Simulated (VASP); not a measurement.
# Ta3Si3N (Pm) in VASP: single point with PBE

Aim: the single point of Ta3Si3N with PBE.

Everything below comes from runs of VASP 6.6.1. Logs are shortened: lines on timing, memory, paths and dates and some standing lists are left out, and cuts for length are marked.

### 1 The cell of the first run

Symmetry: Pm, No. 6, monoclinic system. The conventional cell has a = 4.606 Å, b = 3.438 Å, c = 7.452 Å, α = 90.00°, β = 92.56°, γ = 90.00°. Within 3.1 Å of Ta (site symmetry m) lie 2 N at 2.29 to 2.32 Å and 3 Si at 2.72 to 2.85 Å and 6 Ta at 3.03 to 3.08 Å. Ta (site symmetry m) has 2 N at 2.02 Å and 3 Si at 2.51 to 2.59 Å within 2.7 Å. Ta (site symmetry m) has 1 N at 1.99 Å and 4 Si at 2.44 to 2.59 Å within 2.6 Å. Within 3.3 Å of Si (site symmetry m) lie 4 Si at 2.50 to 2.99 Å and 3 Ta at 2.59 Å. Within 3.3 Å of Si (site symmetry m) lie 4 Si at 2.50 to 3.05 Å and 4 Ta at 2.51 to 2.72 Å. Within 3.2 Å of Si (site symmetry m) lie 3 Ta at 2.44 to 2.85 Å and 4 Si at 2.61 to 3.05 Å. Within 2.6 Å of N (site symmetry m) lie 5 Ta at 1.99 to 2.32 Å.

The cell was generated, and may not be a known phase.

### 2 Single point, PBE

File INCAR:

```
SYSTEM = Ta3Si3N
PREC     = Accurate       ! precision mode
ENCUT    = 600            ! plane-wave cutoff, eV
EDIFF    = 1E-6           ! SCF threshold, eV
ISMEAR   = 0              ! smearing method
SIGMA    = 0.15           ! smearing width, eV
LREAL    = .FALSE.        ! projectors in reciprocal space
LASPH    = .TRUE.         ! aspherical terms in the spheres
NELM     = 120            ! most SCF steps
ALGO     = Normal         ! electronic algorithm
ISIF     = 2              ! what is computed and relaxed
LWAVE    = .FALSE.        ! write WAVECAR
LCHARG   = .FALSE.        ! write CHGCAR
GGA      = PE             ! functional
NBANDS   = 34             ! bands
GGA_COMPAT= .FALSE.
```

File KPOINTS:

```
Automatic mesh
0
G
  2 3 2
  0 0 0
```

File POSCAR:

```
Ta3Si3N
1.0
    4.6038328619      0.0000000000      0.1472730642
    0.0000000000      3.4379359748      0.0000000000
    0.0949800498      0.0000000000      7.4511642994
Ta Si N
3 3 1
Direct
    0.5108565576      0.5000000000      0.1551667263
    0.0062470758      0.0000000000      0.2932379918
    0.0257606054      0.5000000000      0.8845939617
    0.9109150682      0.0000000000      0.6379342409
    0.4885703968      0.0000000000      0.4380604753
    0.5356399860      0.5000000000      0.7728354615
    1.0140112503      0.5000000000      0.1515041624
```

Potentials or basis: VASP PAW PBE potentials, release 64 (Ta_pv, Si, N).

Launch:

```console
$ cat potpaw_PBE.64/Ta_pv/POTCAR potpaw_PBE.64/Si/POTCAR potpaw_PBE.64/N/POTCAR > POTCAR
$ mpirun -np 1 vasp_std > vasp.out
```

OUTCAR:

```text
SYSTEM = Ta3Si3N
   PREC = Accurate
   ENCUT = 600
   EDIFF = 1E-6
   ISMEAR = 0
   LREAL = .FALSE.
   LASPH = .TRUE.
   NELM = 120
   ISIF = 2
   GGA = PE

 ion  position               nearest neighbor table
   1  0.511  0.500  0.155-   7 2.29   7 2.32   5 2.72   5 2.72   6 2.85   2 3.03   2 3.03   3 3.04
                             2 3.07   2 3.07   3 3.08
   2  0.006  0.000  0.293-   7 2.02   7 2.02   5 2.51   5 2.57   4 2.59   1 3.03   1 3.03   1 3.07
                             1 3.07   3 3.49   3 3.49
   3  0.026  0.500  0.885-   7 1.99   6 2.44   6 2.46   4 2.59   4 2.59   1 3.04   1 3.08   2 3.49
                             2 3.49
   4  0.911  0.000  0.638-   5 2.50   2 2.59   3 2.59   3 2.59   6 2.61   6 2.61   5 2.99
   5  0.489  0.000  0.438-   4 2.50   2 2.51   2 2.57   1 2.72   1 2.72   4 2.99   6 3.05   6 3.05

   6  0.536  0.500  0.773-   3 2.44   3 2.46   4 2.61   4 2.61   1 2.85   5 3.05   5 3.05
   7  0.014  0.500  0.152-   3 1.99   2 2.02   2 2.02   1 2.29   1 2.32

  LATTYP: Found a simple monoclinic cell.
 ALAT       =     4.6061878355
 B/A-ratio  =     0.7463733781
 C/A-ratio  =     1.6177737202
 COS(beta)  =    -0.0447097328

  Lattice vectors:

 A1 = (   4.6038328619,   0.0000000000,   0.1472730642)
 A2 = (   0.0000000000,  -3.4379359748,   0.0000000000)
 A3 = (  -0.0949800498,   0.0000000000,  -7.4511642994)

Analysis of symmetry for initial positions (statically):
=====================================================================
 Subroutine PRICEL returns:
 Original cell was already a primitive cell.

 Routine SETGRP: Setting up the symmetry group for a
 simple monoclinic supercell.

 Subroutine GETGRP returns: Found  2 space group operations
 (whereof  2 operations were pure point group operations)
 out of a pool of  4 trial point group operations.

The static configuration has the point symmetry C_1h.

Analysis of symmetry for dynamics (positions and initial velocities):
=====================================================================
 Subroutine PRICEL returns:
 Original cell was already a primitive cell.

 Routine SETGRP: Setting up the symmetry group for a
 simple monoclinic supercell.

 Subroutine GETGRP returns: Found  2 space group operations
 (whereof  2 operations were pure point group operations)
 out of a pool of  4 trial point group operations.

The dynamic configuration has the point symmetry C_1h.

 Subroutine INISYM returns: Found  2 space group operations
 (whereof  2 operations are pure point group operations),
 and found     1 'primitive' translations

----------------------------------------------------------------------------------------

                                     Primitive cell

  volume of cell :     117.8866

  direct lattice vectors                    reciprocal lattice vectors
     4.603832862  0.000000000  0.147273064     0.217298925  0.000000000 -0.002769911
     0.000000000  3.437935975  0.000000000     0.000000000  0.290872200  0.000000000
     0.094980050  0.000000000  7.451164299    -0.004294937  0.000000000  0.134261961

  length of vectors
     4.606187835  3.437935975  7.451769631     0.217316579  0.290872200  0.134330640

  position of ions in fractional coordinates (direct lattice)
     0.510856558  0.500000000  0.155166726
     0.006247076  0.000000000  0.293237992
     0.025760605  0.500000000  0.884593962
     0.910915068  0.000000000  0.637934241
     0.488570397  0.000000000  0.438060475
     0.535639986  0.500000000  0.772835462
     0.014011250  0.500000000  0.151504162

  ion indices of the primitive-cell ions
   primitive index   ion index
                 1           1
                 2           2
                 3           3
                 4           4
                 5           5
                 6           6
                 7           7

----------------------------------------------------------------------------------------

 KPOINTS: Automatic mesh

Automatic generation of k-mesh.
 Grid dimensions read from file:
 generate k-points for:    2    3    2

 Generating k-lattice:

  Cartesian coordinates                     Fractional coordinates (reciprocal lattice)
     0.108649463  0.000000000 -0.001384956     0.500000000  0.000000000  0.000000000
     0.000000000  0.096957400  0.000000000     0.000000000  0.333333333  0.000000000
    -0.002147468  0.000000000  0.067130981     0.000000000  0.000000000  0.500000000

  Length of vectors
     0.108658289  0.096957400  0.067165320

  Shift w.r.t. Gamma in fractional coordinates (k-lattice)
     0.000000000  0.000000000  0.000000000

 Subroutine IBZKPT returns following result:
 ===========================================

 Found      8 irreducible k-points:

 Following reciprocal coordinates:
            Coordinates               Weight
  0.000000  0.000000  0.000000      1.000000
  0.500000  0.000000  0.000000      1.000000
  0.000000  0.333333  0.000000      2.000000
  0.500000  0.333333  0.000000      2.000000
  0.000000  0.000000  0.500000      1.000000
  0.500000  0.000000  0.500000      1.000000
  0.000000  0.333333  0.500000      2.000000
  0.500000  0.333333  0.500000      2.000000
   k-points           NKPTS =      8   k-points in BZ     NKDIM =      8   number of bands    NBANDS=     34
   number of dos      NEDOS =    301   number of ions     NIONS =      7
   total plane-waves  NPLWV =  67200
   dimension x,y,z NGX =    40 NGY =   28 NGZ =   60
   dimension x,y,z NGXF=    80 NGYF=   56 NGZF=  120
   ions per type =               3   3   1
   NGX,Y,Z   is equivalent  to a cutoff of  14.44, 13.54, 13.39 a.u.
   NGXF,Y,Z  is equivalent  to a cutoff of  28.87, 27.08, 26.77 a.u.
 SYSTEM =  Ta3Si3N
   PREC   = accura    normal or accurate (medium, high low for compatibility)
   ISTART =      0    job   : 0-new  1-cont  2-samecut
   ICHARG =      2    charge: 1-file 2-atom 10-const
   ISPIN  =      1    spin polarized calculation?
   LNONCOLLINEAR =      F non collinear calculations
   LSORBIT =      F    spin-orbit coupling
   LASPH  =      T    aspherical Exc in radial PAW
   ENCUT  =  600.0 eV  44.10 Ry    6.64 a.u.   9.20  6.87 14.88*2*pi/ulx,y,z
   NELM   =    120;   NELMIN=  2; NELMDL= -5     # of ELM steps
   EDIFF  = 0.1E-05   stopping-criterion for ELM
   LREAL  =      F    real-space projection
   EDIFFG = 0.1E-04   stopping-criterion for IOM
   NSW    =      0    number of steps for IOM
   IBRION =     -1    ionic relax: 0-MD 1-quasi-New 2-CG
   NFREE  =      0    steps in history (QN), initial steepest desc. (CG)
   ISIF   =      2    stress and relaxation
   ISYM   =      2    0-nonsym 1-usesym 2-fastsym
   POTIM  = 0.5000    time-step for ionic-motion
   TEBEG  =    0.0;   TEEND  =   0.0 temperature during run
   PSTRESS=    0.0 pullay stress
   NELECT =      50.0000    total number of electrons
   NUPDOWN=      -1.0000    fix difference up-down
   EMIN   =  10.00;   EMAX   =-10.00  energy-range for DOS
   EFERMI =   0.00;   METHOD = LEGACY
   ISMEAR =     0;   SIGMA  =   0.15  broadening in eV -4-tet -1-fermi 0-gaus
   EFERMI_NEDOS =   21; number of points for ismear=-14 and -15
   IALGO  =     38    algorithm
   IMIX   =      4    mixing-type and parameters
     AMIX     =   0.40;   BMIX     =  1.00
     AMIX_MAG =   1.60;   BMIX_MAG =  1.00
  volume/ion in A,a.u.               =      16.84       113.65
  Fermi-wavevector in a.u.,A,eV,Ry     =   1.230014  2.324389 20.584722  1.512934
  Thomas-Fermi vector in A             =   2.364879
   LORBIT       =      0    0 simple, 1 ext, 2 COOP (PROOUT), +10 PAW based schemes
   GGA     = PE    functional components
   LHFCALC =     F    Hartree Fock is set to
   AEXX    =    0.0000 exact exchange contribution
   IVDW    =     0    specifies the selected vdW correction
   LEPSILON=     F    determine dielectric tensor
   LRPA    =     F    only Hartree local field effects (RPA)
 non-spin polarized calculation
 Gauss-broadening in eV      SIGMA  =   0.15
  energy-cutoff  :      600.00
  volume of cell :      117.89
 maximum number of plane-waves:      3962
 NGX is ok and might be reduce to    40

 number of electron      50.0000002 magnetization

 Free energy of the ion-electron system (eV)
  ---------------------------------------------------
  ext. energy  EPLUGINS =         0.00000000
  ---------------------------------------------------
  free energy    TOTEN  =       -61.42853785 eV

  energy without entropy =      -61.37615187  energy(sigma->0) =      -61.40234486

 E-fermi :   6.3372     XC(G=0): -11.2293

 val. band max:        6.3296195379   @ k =   0.0000   0.3333   0.5000
 cond. band min:       6.3626073460   @ k =   0.0000   0.3333   0.0000
 fundamental gap:      0.0329878081
 Fermi energy:         6.3371709408

 k-point     1 :       0.0000    0.0000    0.0000
  band No.  band energies     occupation
      1     -28.5926      2.00000
      2     -28.3925      2.00000
      3     -28.3811      2.00000
      4     -28.2296      2.00000
      5     -28.1233      2.00000
      6     -28.0754      2.00000
[... 26 lines left out ...]
     33      10.0563      0.00000
     34      10.3499      0.00000

 k-point     2 :       0.5000    0.0000    0.0000
  band No.  band energies     occupation
      1     -28.6256      2.00000
      2     -28.4215      2.00000
      3     -28.3114      2.00000
      4     -28.1944      2.00000
      5     -28.1181      2.00000
      6     -28.0894      2.00000
[... 26 lines left out ...]
     33      10.2152      0.00000
     34      10.4164      0.00000
[... 183 lines left out ...]
     33       9.4859      0.00000
     34       9.9427      0.00000

 k-point     8 :       0.5000    0.3333    0.5000
  band No.  band energies     occupation
      1     -28.7157      2.00000
      2     -28.4707      2.00000
      3     -28.3820      2.00000
      4     -28.2251      2.00000
      5     -28.1610      2.00000
      6     -28.1028      2.00000
[... 26 lines left out ...]
     33       9.9487      0.00000
     34      10.4000      0.00000

------------------------ aborting loop because EDIFF is reached ----------------------------------------

  FORCE on cell =-STRESS in cart. coord.  units (eV):
  Direction    XX          YY          ZZ          XY          YZ          ZX
  --------------------------------------------------------------------------------------
  -------------------------------------------------------------------------------------
  Total        0.0988984      0.0950645      0.1968755      0.0000000      0.0000000     -0.0405374
  in kB        1.3441116      1.2920061      2.6757034      0.0000000      0.0000000     -0.5509375
  external PRESSURE =       1.7706070 kB  Pullay stress =       0.0000000 kB

 VOLUME and BASIS-vectors are now :
 -----------------------------------------------------------------------------
  energy-cutoff  :      600.00
  volume of cell :      117.89
      direct lattice vectors                 reciprocal lattice vectors
     4.603832862  0.000000000  0.147273064     0.217298925  0.000000000 -0.002769911
     0.000000000  3.437935975  0.000000000     0.000000000  0.290872200  0.000000000
     0.094980050  0.000000000  7.451164299    -0.004294937  0.000000000  0.134261961

 POSITION                                       TOTAL-FORCE (eV/Angst)
 -----------------------------------------------------------------------------------
      2.36664      1.71897      1.23141        -0.020486      0.000000     -0.028474
      0.05661      0.00000      2.18588        -0.004344      0.000000      0.063990
      0.20262      1.71897      6.59505         0.037338      0.000000     -0.072885
      4.25429      0.00000      4.88751        -0.008905      0.000000     -0.004797
      2.29090      0.00000      3.33601         0.012697      0.000000      0.025171
      2.53940      1.71897      5.83741        -0.011962      0.000000     -0.018290
      0.07890      1.71897      1.13095        -0.004337      0.000000      0.035285
 -----------------------------------------------------------------------------------
    total drift:                                0.000217     -0.000000      0.000015

  FREE ENERGIE OF THE ION-ELECTRON SYSTEM (eV)
  ---------------------------------------------------
  free  energy   TOTEN  =       -61.4285378505 eV

  energy  without entropy=      -61.3761518676  energy(sigma->0) =      -61.40234486
```

It took 38 s on 1 thread of Intel Xeon 8481C, shared host; peak memory 0.26 GiB.

What came out:

- Free energy: -61.4285 eV
- Pressure: 0.2 GPa
- Largest force: 0.082 eV/Å
- Band gap on the k mesh: zero (bands 25 and 26 overlap by 0.67 eV)

Forces on the atoms (eV/Å):
```
Ta  -0.020  0.000 -0.028
Ta  -0.004  0.000  0.064
Ta   0.037  0.000 -0.073
Si  -0.009  0.000 -0.005
Si   0.013  0.000  0.025
Si  -0.012  0.000 -0.018
N   -0.004  0.000  0.035
```

Stress tensor (GPa, compression positive):
```
 0.13  0.00 -0.06
 0.00  0.13  0.00
-0.06  0.00  0.27
```

Caveat: the k points lie up to 0.68 Å⁻¹ apart, too coarse for converged energies and pressures of a metal; spin-orbit coupling is left out, which moves the levels of the heavy elements.

The gap in the log of VASP goes by the Fermi energy; the results here count the filled bands.